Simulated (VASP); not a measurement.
Input of a VASP 6.6.1 run:

File INCAR:

```
ALGO = Normal ; EDIFF = 1E-8
ENCUT = 400 ; GGA = PE
GGA_COMPAT = F ; ISIF = 2
ISMEAR = -1 ; LASPH = T
LCHARG = F ; LEFG = T
LREAL = F ; LWAVE = F
NBANDS = 19 ; NELM = 120
PREC = Accurate ; SIGMA = 0.03
```

KPOINTS

```
k-points
0
Gamma
  18 18 8
```

Contents of POSCAR:

```
Zn
1.0
    2.6196232574      0.0000000000      0.0000000000
   -1.3098116287      2.2686602892      0.0000000000
    0.0000000000      0.0000000000      4.8628414268
Zn
2
Direct
    0.3333333333      0.6666666667      0.2500000000
    0.6666666667      0.3333333333      0.7500000000
```

Potentials or basis: VASP PAW PBE potentials, release 64 (Zn).

The run is started by

```bash
$ cat potpaw_PBE.64/Zn/POTCAR > POTCAR
$ mpirun -np 1 vasp_std > vasp.out
```

**Question.** Predict the band gap on the k mesh.

**Answer.** Zero (bands 12 and 13 overlap by 4.65 eV).

**Question.** Estimate the pressure.

**Answer.** 3.7 GPa.

Electric field gradients, principal values (V/Å²):
```csv
atom,least,middle,greatest (by size)
1 Zn,-19.307,-19.313,38.620
2 Zn,-19.307,-19.313,38.620
```

Caveat: the cell stands under pressure; without QUAD_EFG the Cq values of the log hold for a quadrupole moment of 1 mb, not for the nuclei.

Cost: the VASP run behind this (2 atoms in its input) took 46 s of wall time on one MPI rank of Intel Xeon 8259CL. The host was shared with other jobs.
